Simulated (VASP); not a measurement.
Runs of VASP 6.6.1 on TlCl. The structure is that of space group Pm-3m (No. 221), or close to it. The cells are those of the table. 

```csv
level,cell,k mesh,cutoff (eV),smearing,grid for exact exchange (PRECFOCK),share of exact exchange,screening parameter,gap on the mesh (eV),pressure (GPa)
HSE06,"a = 3.746 Å, 2 atoms",4 × 4 × 4,400,gaussian 0.01 eV,Normal,0.25,0.2079 1/Å,2.62,3.2
r2SCAN,"a = 3.746 Å, 2 atoms",6 × 6 × 6,550,gaussian 0.01 eV,-,-,-,(b),(c)
PBE,"a = 3.746 Å, 2 atoms",4 × 4 × 4,500,gaussian 0.01 eV,-,-,-,1.89,3.7
r2SCAN,"a = 3.794 Å, 2 atoms",6 × 6 × 6,550,gaussian 0.01 eV,-,-,-,2.43,(a)
PBE,"a = 3.746 Å, 2 atoms",6 × 6 × 6,500,fermi-dirac 0.02 eV,-,-,-,1.89,3.6
```

Alike in all rows: task single point; potentials or basis VASP PAW PBE potentials, release 64 (Tl_d, Cl); no spin polarisation.

Estimate the missing entries.

(a) 1.0; (b) 2.32; (c) 2.4.

Caveats: spin-orbit coupling is left out, which moves the levels of the heavy elements; the cell stands under pressure (at least some runs); the PAW data sets were made with another functional, which shifts forces and pressure a little (at least some runs).

A k mesh can miss the band edges, and the runs leave out spin-orbit coupling on Tl.

Wall time of the runs with 2 atoms in the input: PBE single point (2 runs), 5.8 to 8.7 s each; r2SCAN single point (2 runs), 50 to 51 s each; HSE06 single point, 5.2 min. They ran on one MPI rank of Intel Xeon Platinum 8488C (Sapphire Rapids). The times give a sense of scale, and aren't a controlled comparison. The hosts were shared, so the times are rough.
